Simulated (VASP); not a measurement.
# TiCo (P4/mmm) in VASP: single point with PBEsol

Aim: the single point of TiCo with PBEsol.

Everything below comes from runs of VASP 6.6.1. Logs are shortened: lines on timing, memory, paths and dates and some standing lists are left out, and cuts for length are marked.

### Step 1. The cell of the first run

The typed cell holds 2 atoms: a = 2.938 Å, b = 2.938 Å, c = 2.940 Å, α = 90.00°, β = 90.00°, γ = 90.00°.

### Step 2. Single point, PBEsol, collinear spin, ferromagnetic start

INCAR reads:

```
PREC = Accurate ; ENCUT = 600
EDIFF = 1E-6 ; ISMEAR = 0
SIGMA = 0.1 ; LREAL = False
LASPH = True ; NELM = 200
ALGO = Normal ; ISIF = 2
LWAVE = False ; LCHARG = False
ISPIN = 2 ; MAGMOM = 0 0.68
LORBIT = 11 ; LMAXMIX = 4
GGA = PS ; NBANDS = 22
GGA_COMPAT = False
```

KPOINTS reads:

```
regular mesh
0
Gamma
  14 14 14
```

POSCAR reads:

```
TiCo
1.0
    2.9378662812      0.0000000000      0.0000000000
    0.0000000000      2.9378662812      0.0000000000
    0.0000000000      0.0000000000      2.9397940540
Ti Co
1 1
Direct
    0.5000000000      0.5000000000      0.5000000000
    0.0000000000      0.0000000000      0.0000000000
```

Potentials or basis: VASP PAW PBE potentials, release 64 (Ti_sv, Co).

On the command line:

```bash
> cat potpaw_PBE.64/Ti_sv/POTCAR potpaw_PBE.64/Co/POTCAR > POTCAR
> mpirun -np 1 vasp_std > vasp.out
```

OUTCAR:

```text
PREC = Accurate
   ENCUT = 600
   EDIFF = 1E-6
   ISMEAR = 0
   LREAL = False
   LASPH = True
   NELM = 200
   ISIF = 2
   ISPIN = 2
   LORBIT = 11
   GGA = PS

 ion  position               nearest neighbor table
   1  0.500  0.500  0.500-   2 2.54   2 2.54   2 2.54   2 2.54   2 2.54   2 2.54   2 2.54   2 2.54

   2  0.000  0.000  0.000-   1 2.54   1 2.54   1 2.54   1 2.54   1 2.54   1 2.54   1 2.54   1 2.54

  LATTYP: Found a simple tetragonal cell.
 ALAT       =     2.9378662812
 C/A-ratio  =     1.0006561813

  Lattice vectors:

 A1 = (   2.9378662812,   0.0000000000,   0.0000000000)
 A2 = (   0.0000000000,   2.9378662812,   0.0000000000)
 A3 = (   0.0000000000,   0.0000000000,   2.9397940540)

Analysis of symmetry for initial positions (statically):
=====================================================================
 Subroutine PRICEL returns:
 Original cell was already a primitive cell.

 Routine SETGRP: Setting up the symmetry group for a
 simple tetragonal supercell.

 Subroutine GETGRP returns: Found 16 space group operations
 (whereof 16 operations were pure point group operations)
 out of a pool of 16 trial point group operations.

The static configuration has the point symmetry D_4h.

Analysis of symmetry for dynamics (positions and initial velocities):
=====================================================================
 Subroutine PRICEL returns:
 Original cell was already a primitive cell.

 Routine SETGRP: Setting up the symmetry group for a
 simple tetragonal supercell.

 Subroutine GETGRP returns: Found 16 space group operations
 (whereof 16 operations were pure point group operations)
 out of a pool of 16 trial point group operations.

The dynamic configuration has the point symmetry D_4h.

Analysis of structural, dynamic, and magnetic symmetry:
=====================================================================
 Subroutine PRICEL returns:
 Original cell was already a primitive cell.

 Routine SETGRP: Setting up the symmetry group for a
 simple tetragonal supercell.

 Subroutine GETGRP returns: Found 16 space group operations
 (whereof 16 operations were pure point group operations)
 out of a pool of 16 trial point group operations.

The overall configuration has the point symmetry D_4h.

 Subroutine INISYM returns: Found 16 space group operations
 (whereof 16 operations are pure point group operations),
 and found     1 'primitive' translations

----------------------------------------------------------------------------------------

                                     Primitive cell

  volume of cell :      25.3735

  direct lattice vectors                    reciprocal lattice vectors
     2.937866281  0.000000000  0.000000000     0.340383089  0.000000000  0.000000000
     0.000000000  2.937866281  0.000000000     0.000000000  0.340383089  0.000000000
     0.000000000  0.000000000  2.939794054     0.000000000  0.000000000  0.340159883

  length of vectors
     2.937866281  2.937866281  2.939794054     0.340383089  0.340383089  0.340159883

  position of ions in fractional coordinates (direct lattice)
     0.500000000  0.500000000  0.500000000
     0.000000000  0.000000000  0.000000000

  ion indices of the primitive-cell ions
   primitive index   ion index
                 1           1
                 2           2

----------------------------------------------------------------------------------------

 KPOINTS: regular mesh

Automatic generation of k-mesh.
 Grid dimensions read from file:
 generate k-points for:   14   14   14

 Generating k-lattice:

  Cartesian coordinates                     Fractional coordinates (reciprocal lattice)
     0.024313078  0.000000000  0.000000000     0.071428571  0.000000000  0.000000000
     0.000000000  0.024313078  0.000000000     0.000000000  0.071428571  0.000000000
     0.000000000  0.000000000  0.024297134     0.000000000  0.000000000  0.071428571

  Length of vectors
     0.024313078  0.024313078  0.024297134

  Shift w.r.t. Gamma in fractional coordinates (k-lattice)
     0.000000000  0.000000000  0.000000000

 Subroutine IBZKPT returns following result:
 ===========================================

 Found    288 irreducible k-points:

 Following reciprocal coordinates:
            Coordinates               Weight
  0.000000  0.000000  0.000000      1.000000
  0.071429  0.000000  0.000000      4.000000
  0.142857  0.000000  0.000000      4.000000
  0.214286  0.000000  0.000000      4.000000
  0.285714  0.000000  0.000000      4.000000
  0.357143  0.000000  0.000000      4.000000
[... 16 lines left out ...]
  0.285714  0.214286  0.000000      8.000000
  0.357143  0.214286  0.000000      8.000000
 [... further k-points ...]
   k-points           NKPTS =    288   k-points in BZ     NKDIM =    288   number of bands    NBANDS=     22
   number of dos      NEDOS =    301   number of ions     NIONS =      2
   total plane-waves  NPLWV =  13824
   dimension x,y,z NGX =    24 NGY =   24 NGZ =   24
   dimension x,y,z NGXF=    48 NGYF=   48 NGZF=   48
   ions per type =               1   1
   NGX,Y,Z   is equivalent  to a cutoff of  13.58, 13.58, 13.57 a.u.
   NGXF,Y,Z  is equivalent  to a cutoff of  27.16, 27.16, 27.14 a.u.
 SYSTEM =  unknown system
   PREC   = accura    normal or accurate (medium, high low for compatibility)
   ISTART =      0    job   : 0-new  1-cont  2-samecut
   ICHARG =      2    charge: 1-file 2-atom 10-const
   ISPIN  =      2    spin polarized calculation?
   LNONCOLLINEAR =      F non collinear calculations
   LSORBIT =      F    spin-orbit coupling
   LASPH  =      T    aspherical Exc in radial PAW
   ENCUT  =  600.0 eV  44.10 Ry    6.64 a.u.   5.87  5.87  5.87*2*pi/ulx,y,z
   NELM   =    200;   NELMIN=  2; NELMDL= -5     # of ELM steps
   EDIFF  = 0.1E-05   stopping-criterion for ELM
   LREAL  =      F    real-space projection
   EDIFFG = 0.1E-04   stopping-criterion for IOM
   NSW    =      0    number of steps for IOM
   IBRION =     -1    ionic relax: 0-MD 1-quasi-New 2-CG
   NFREE  =      0    steps in history (QN), initial steepest desc. (CG)
   ISIF   =      2    stress and relaxation
   ISYM   =      2    0-nonsym 1-usesym 2-fastsym
   POTIM  = 0.5000    time-step for ionic-motion
   TEBEG  =    0.0;   TEEND  =   0.0 temperature during run
   PSTRESS=    0.0 pullay stress
   NELECT =      21.0000    total number of electrons
   NUPDOWN=      -1.0000    fix difference up-down
   EMIN   =  10.00;   EMAX   =-10.00  energy-range for DOS
   EFERMI =   0.00;   METHOD = LEGACY
   ISMEAR =     0;   SIGMA  =   0.10  broadening in eV -4-tet -1-fermi 0-gaus
   EFERMI_NEDOS =   21; number of points for ismear=-14 and -15
   IALGO  =     38    algorithm
   IMIX   =      4    mixing-type and parameters
     AMIX     =   0.40;   BMIX     =  1.00
     AMIX_MAG =   1.60;   BMIX_MAG =  1.00
  volume/ion in A,a.u.               =      12.69        85.61
  Fermi-wavevector in a.u.,A,eV,Ry     =   1.537049  2.904601 32.144016  2.362519
  Thomas-Fermi vector in A             =   2.643612
   LORBIT       =     11    0 simple, 1 ext, 2 COOP (PROOUT), +10 PAW based schemes
   GGA     = PS    functional components
   LHFCALC =     F    Hartree Fock is set to
   AEXX    =    0.0000 exact exchange contribution
   IVDW    =     0    specifies the selected vdW correction
   LEPSILON=     F    determine dielectric tensor
   LRPA    =     F    only Hartree local field effects (RPA)
 spin polarized calculation
 Gauss-broadening in eV      SIGMA  =   0.10
  energy-cutoff  :      600.00
  volume of cell :       25.37
 maximum number of plane-waves:       876
 NGX is ok and might be reduce to    24
   NGX = 11   NGY = 11   NGZ = 11

 number of electron      21.0000006 magnetization       0.5771719

 Free energy of the ion-electron system (eV)
  ---------------------------------------------------
  ext. energy  EPLUGINS =         0.00000000
  ---------------------------------------------------
  free energy    TOTEN  =       -16.90643360 eV

  energy without entropy =      -16.89474923  energy(sigma->0) =      -16.90059141

 E-fermi :  10.4186     XC(G=0): -12.9943

 val. band max:       10.4156192058   @ k =   0.4286   0.3571   0.5000
 cond. band min:      10.4193558690   @ k =   0.0714   0.0714   0.2857
 fundamental gap:      0.0037366632
 Fermi energy:        10.4185618443

 spin component 1

 k-point     1 :       0.0000    0.0000    0.0000
  band No.  band energies     occupation
      1     -46.4585      1.00000
      2     -22.6357      1.00000
      3     -22.6347      1.00000
      4     -22.6347      1.00000
      5       2.5026      1.00000
      6       6.1417      1.00000
[... 14 lines left out ...]
     21      30.7322      0.00000
     22      31.6851      0.00000

 k-point     2 :       0.0714    0.0000    0.0000
  band No.  band energies     occupation
      1     -46.4565      1.00000
      2     -22.6530      1.00000
      3     -22.6344      1.00000
      4     -22.6334      1.00000
      5       2.6086      1.00000
      6       6.1869      1.00000
[... 14 lines left out ...]
     21      31.0531      0.00000
     22      31.4426      0.00000

 k-point     3 :       0.1429    0.0000    0.0000
  band No.  band energies     occupation
      1     -46.4510      1.00000
      2     -22.7039      1.00000
      3     -22.6308      1.00000
      4     -22.6298      1.00000
      5       2.9208      1.00000
      6       6.3189      1.00000
[... 14 lines left out ...]
     21      30.8964      0.00000
     22      31.8191      0.00000
[... 476 lines left out ...]
 k-point    23 :       0.2857    0.2143    0.0000
  band No.  band energies     occupation
      1     -46.4195      1.00000
      2     -22.8398      1.00000
      3     -22.7522      1.00000
      4     -22.6077      1.00000
      5       4.7531      1.00000
      6       6.7766      1.00000
[... 14 lines left out ...]
     21      29.4379      0.00000
     22      31.1323      0.00000

 k-point    24 :       0.3571    0.2143    0.0000
  band No.  band energies     occupation
      1     -46.4118      1.00000
      2     -22.9083      1.00000
      3     -22.7448      1.00000
      4     -22.6018      1.00000
      5       5.3281      1.00000
      6       6.7945      1.00000
[... 14 lines left out ...]
     21      28.9153      0.00000
     22      30.6440      0.00000

 [... further k-points ...]

 spin component 2

 k-point     1 :       0.0000    0.0000    0.0000
  band No.  band energies     occupation
      1     -46.4560      1.00000
      2     -22.6338      1.00000
      3     -22.6328      1.00000
      4     -22.6328      1.00000
      5       2.5216      1.00000
      6       6.5366      1.00000
[... 14 lines left out ...]
     21      30.8457      0.00000
     22      31.6437      0.00000

 k-point     2 :       0.0714    0.0000    0.0000
  band No.  band energies     occupation
      1     -46.4540      1.00000
      2     -22.6512      1.00000
      3     -22.6326      1.00000
      4     -22.6315      1.00000
      5       2.6278      1.00000
      6       6.5869      1.00000
[... 14 lines left out ...]
     21      31.1569      0.00000
     22      31.4003      0.00000

 k-point     3 :       0.1429    0.0000    0.0000
  band No.  band energies     occupation
      1     -46.4484      1.00000
      2     -22.7024      1.00000
      3     -22.6289      1.00000
      4     -22.6279      1.00000
      5       2.9404      1.00000
      6       6.7309      1.00000
[... 14 lines left out ...]
     21      30.8515      0.00000
     22      31.7842      0.00000
[... 476 lines left out ...]
 k-point    23 :       0.2857    0.2143    0.0000
  band No.  band energies     occupation
      1     -46.4168      1.00000
      2     -22.8389      1.00000
      3     -22.7509      1.00000
      4     -22.6058      1.00000
      5       4.7915      1.00000
      6       7.1720      1.00000
[... 14 lines left out ...]
     21      29.4127      0.00000
     22      31.1827      0.00000

 k-point    24 :       0.3571    0.2143    0.0000
  band No.  band energies     occupation
      1     -46.4090      1.00000
      2     -22.9078      1.00000
      3     -22.7435      1.00000
      4     -22.5999      1.00000
      5       5.3937      1.00000
      6       7.1180      1.00000
[... 14 lines left out ...]
     21      28.8862      0.00000
     22      30.7074      0.00000

 [... further k-points ...]

------------------------ aborting loop because EDIFF is reached ----------------------------------------

  FORCE on cell =-STRESS in cart. coord.  units (eV):
  Direction    XX          YY          ZZ          XY          YZ          ZX
  --------------------------------------------------------------------------------------
  -------------------------------------------------------------------------------------
  Total       -0.0831684     -0.0831684     -0.0906046      0.0000000      0.0000000      0.0000000
  in kB       -5.2515542     -5.2515542     -5.7211034      0.0000000      0.0000000      0.0000000
  external PRESSURE =      -5.4080706 kB  Pullay stress =       0.0000000 kB

 VOLUME and BASIS-vectors are now :
 -----------------------------------------------------------------------------
  energy-cutoff  :      600.00
  volume of cell :       25.37
      direct lattice vectors                 reciprocal lattice vectors
     2.937866281  0.000000000  0.000000000     0.340383089  0.000000000  0.000000000
     0.000000000  2.937866281  0.000000000     0.000000000  0.340383089  0.000000000
     0.000000000  0.000000000  2.939794054     0.000000000  0.000000000  0.340159883

 POSITION                                       TOTAL-FORCE (eV/Angst)
 -----------------------------------------------------------------------------------
      1.46893      1.46893      1.46990         0.000000      0.000000      0.000000
      0.00000      0.00000      0.00000         0.000000      0.000000      0.000000
 -----------------------------------------------------------------------------------
    total drift:                                0.000000      0.000000     -0.000000

  FREE ENERGIE OF THE ION-ELECTRON SYSTEM (eV)
  ---------------------------------------------------
  free  energy   TOTEN  =       -16.9064335960 eV

  energy  without entropy=      -16.8947492315  energy(sigma->0) =      -16.90059141

 total charge

# of ion       s       p       d       tot
------------------------------------------
    1        2.260   6.197   1.901  10.358
    2        0.542   0.480   7.356   8.379
--------------------------------------------------
tot          2.802   6.678   9.257  18.736

 magnetization (x)

# of ion       s       p       d       tot
------------------------------------------
    1       -0.002  -0.007  -0.000  -0.009
    2        0.022  -0.002   0.588   0.608
--------------------------------------------------
tot          0.020  -0.009   0.588   0.598
```

Wall time 7.3 min (1 thread of Oxide Virtual Turin-like, shared host); peak memory 0.36 GiB.

What came out:

```
Free energy                                           : -16.9064 eV
Pressure                                              : -0.5 GPa
Net moment                                            : 0.58 μB per cell
Site moments                                          : Ti -0.01; Co +0.61 μB
Valence electrons inside the program's atomic spheres : Ti 10.36; Co 8.38
```

Levels at points of the mesh, in eV from the Fermi level:
Spin up:
```tsv
k point	band 9	band 10	band 11	band 12	band 13	band 14
(0.00, 0.00, 0.00)	-1.80	-1.80	0.60	0.61	2.85	2.85
(0.50, 0.00, 0.00)	-1.90	-1.39	-0.85	-0.29	0.65	0.65
(0.50, 0.50, 0.00)	-1.18	-0.54	0.68	0.68	1.20	2.65
(0.00, 0.00, 0.50)	-1.90	-1.39	-0.86	-0.30	0.65	0.65
(0.50, 0.00, 0.50)	-1.18	-0.55	0.68	0.68	1.19	2.65
(0.50, 0.50, 0.50)	-2.26	-2.26	-1.15	-1.15	3.35	3.35
```
Spin down:
| k point | band 7 | band 8 | band 9 | band 10 | band 11 | band 12 | band 13 | band 14 |
| --- | --- | --- | --- | --- | --- | --- | --- | --- |
| (0.00, 0.00, 0.00) | -3.88 | -1.43 | -1.43 | -1.42 | 0.95 | 0.96 | 2.93 | 2.93 |
| (0.50, 0.00, 0.00) | -2.24 | -1.50 | -1.49 | -0.96 | -0.91 | 0.43 | 0.66 | 0.67 |
| (0.50, 0.50, 0.00) | -2.47 | -2.47 | -0.27 | 0.11 | 0.69 | 0.69 | 1.33 | 2.79 |
| (0.00, 0.00, 0.50) | -2.24 | -1.49 | -1.49 | -0.96 | -0.91 | 0.43 | 0.67 | 0.67 |
| (0.50, 0.00, 0.50) | -2.46 | -2.46 | -0.28 | 0.11 | 0.69 | 0.69 | 1.32 | 2.79 |
| (0.50, 0.50, 0.50) | -2.44 | -2.25 | -2.24 | -2.24 | -0.24 | -0.24 | 3.32 | 3.32 |

Caveat: the PAW data sets were made with another functional, which shifts forces and pressure a little.
